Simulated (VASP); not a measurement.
# Sr2Ge2As: single point with PBE

Sr2Ge2As:

```
Sr Ge As
1.0
     4.28149    0.00000    0.00000
    -2.14075    3.70788    0.00000
     0.00000    0.00000    9.44095
Sr Ge As
2 2 1
Direct
  0.33333 0.66667 0.18824
  0.66667 0.33333 0.81176
  0.33333 0.66667 0.55143
  0.66667 0.33333 0.44858
  0.00000 0.00000 0.00000
```

The cell was generated, and may not be a known phase.

* Program: VASP 6.6.1
* Task: single point
* Functional: PBE
* Potentials or basis: VASP PAW PBE potentials, release 64 (Sr_sv, Ge_d, As)
* Cutoff: 520 eV
* k mesh: 6 × 6 × 2
* Occupations: gaussian, width 0.1 eV
* Spin: no spin polarisation
* Dipole correction: no
* Further INCAR settings: ALGO = Normal; EDIFF = 1e-07; NBANDS = 34

```json
{"Pressure": "0.2 GPa", "Largest force": "0.058 eV/Å", "Band gap on the k mesh": "zero (an odd number of electrons rules out a gap without spin polarisation)"}
```

Forces on the atoms (eV/Å):
```
Sr   0.000  0.000  0.058
Sr   0.000  0.000 -0.058
Ge   0.000  0.000 -0.038
Ge   0.000  0.000  0.038
As   0.000  0.000  0.000
```

Stress tensor (GPa, compression positive):
```
0.21 0.00 0.00
0.00 0.21 0.00
0.00 0.00 0.06
```

Levels at points of the mesh, in eV from the Fermi level:
```tsv
k point	band 24	band 25	band 26	band 27	band 28	band 29	band 30	band 31
(0.00, 0.00, 0.00)	-0.33	0.04	0.04	0.05	0.06	3.06	3.06	3.65
(0.50, 0.00, 0.00)	-1.59	-0.93	-0.71	-0.18	0.82	2.07	3.21	3.73
(0.00, 0.00, 0.50)	-0.45	-0.13	0.23	0.23	1.59	2.38	2.69	2.69
(0.50, 0.00, 0.50)	-1.42	-0.79	-0.74	-0.23	1.02	1.34	3.97	4.00
```

It took 44 s on 1 thread of Intel(R) Xeon(R) 6975P-C (Granite Rapids) (shared host), peak memory 0.29 GiB.

Caveat: an odd number of electrons without spin polarisation forces a metal; a magnetic or distorted state may lie lower.
